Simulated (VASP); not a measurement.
A run of VASP 6.6.1 is set up as follows.

Contents of INCAR:

```
SYSTEM = BeZn3Te4
PREC     = Accurate       ! precision mode
ENCUT    = 600            ! plane-wave cutoff, eV
EDIFF    = 1E-6           ! SCF threshold, eV
ISMEAR   = 0              ! smearing method
SIGMA    = 0.2            ! smearing width, eV
LREAL    = .False.        ! projectors in reciprocal space
LASPH    = .True.         ! aspherical terms in the spheres
NELM     = 120            ! most SCF steps
ALGO     = Normal         ! electronic algorithm
ISIF     = 2              ! what is computed and relaxed
LWAVE    = .False.        ! write WAVECAR
LCHARG   = .True.         ! write CHGCAR
GGA      = PE             ! functional
LELF     = .True.         ! ELF
LVHAR    = .True.       
NBANDS   = 41             ! bands
GGA_COMPAT= .False.
```

Contents of KPOINTS:

```
regular mesh
0
Gamma
  3 3 3
  0 0 0
```

The input POSCAR:

```
BeZn3Te4
1.0
    6.1664385488     -0.0000000029      0.0000000000
   -3.0832192719      5.3402924356      0.0000000000
    0.0000000000      0.0000000000      5.9900215150
Be Zn Te
1 3 4
Direct
    0.0000000000      0.0000000000      0.6090064950
    0.5000000000      0.0000000000      0.5613801572
    0.0000000000      0.5000000000      0.5613801572
    0.5000000000      0.5000000000      0.5613801572
    0.5000000000      0.0000000000      1.0614764851
    0.0000000000      0.5000000000      1.0614764851
    0.5000000000      0.5000000000      1.0614764851
    0.0000000000      0.0000000000      0.0375105482
```

Potentials or basis: VASP PAW PBE potentials, release 64 (Be, Zn, Te).

Run with:

```console
$ cat potpaw_PBE.64/Be/POTCAR potpaw_PBE.64/Zn/POTCAR potpaw_PBE.64/Te/POTCAR > POTCAR
$ mpirun -np 1 vasp_std > vasp.out
```

**Question.** What does it give for the band gap on the k mesh?

**Answer.** Zero (bands 31 and 32 overlap by 1.91 eV).

**Question.** Predict the largest force.

**Answer.** 0.074 eV/Å.

**Question.** What does it give for the pressure?

**Answer.** 0.3 GPa.

Forces on the atoms (eV/Å):
```
Be   0.000  0.000 -0.074
Zn   0.000  0.000 -0.013
Zn   0.000  0.000 -0.013
Zn   0.000  0.000 -0.013
Te   0.000  0.000  0.030
Te   0.000  0.000  0.030
Te   0.000  0.000  0.030
Te   0.000  0.000  0.024
```

Caveat: the k points lie up to 0.39 Å⁻¹ apart, too coarse for converged energies and pressures of a metal; spin-orbit coupling is left out, which moves the levels of the heavy elements.

Timing: the PBE single point behind this (8 atoms in its input) took 79 s (wall time) on one MPI rank of Intel Xeon 8481C. The host was shared, so the time is rough.
